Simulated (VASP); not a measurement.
# Os: single point with PBEsol

The system is Os.

```
CELL_PARAMETERS angstrom
0.00000 1.97418 1.94500
1.97418 0.00000 1.94500
1.97418 1.97418 0.00000
ATOMIC_POSITIONS crystal
Os 0.00000 0.00000 0.00000
```

This cell differs from its parent crystal: strain +0.015 along x and y, +0.000 along z.

```json
{"Program": "VASP 6.6.1", "Task": "single point", "Functional": "PBEsol", "Potentials or basis": "VASP PAW PBE potentials, release 64 (Os)", "Cutoff": "520 eV", "k mesh": "20 × 20 × 20", "Occupations": "gaussian, width 0.15 eV", "Spin": "no spin polarisation", "Dipole correction": "no", "Further INCAR settings": "ALGO = Normal; EDIFF = 1e-06; NBANDS = 10"}
```

```
Pressure               : -29.2 GPa
Band gap on the k mesh : zero (bands 4 and 5 overlap by 3.82 eV)
```

Stress tensor (GPa, compression positive):
```
-30.52   0.00   0.00
  0.00 -30.52   0.00
  0.00   0.00 -26.55
```

Levels at points of the mesh, in eV from the Fermi level:
```csv
k point,band 1,band 2,band 3,band 4,band 5,band 6,band 7,band 8,band 9
"(0.00, 0.00, 0.00)",-10.19,-2.77,-2.77,-2.58,-0.12,0.12,14.28,19.45,19.45
"(0.50, 0.00, 0.00)",-7.05,-2.93,-2.73,-0.24,2.07,2.19,7.96,13.77,19.40
"(0.50, 0.50, 0.00)",-6.83,-6.19,2.09,2.35,2.74,2.74,11.20,11.54,11.54
"(0.50, 0.00, 0.50)",-6.85,-6.17,2.04,2.09,2.63,2.82,10.82,11.72,11.88
```

It took 27 s on 1 thread of Intel Xeon 8481C, on a shared host, peak memory 0.23 GiB.

Caveat: the cell differs from its parent crystal (strain +0.015 along x and y, +0.000 along z); the cell stands under tension; the PAW data sets were made with another functional, which shifts forces and pressure a little; spin-orbit coupling is left out, which moves the levels of the heavy elements.
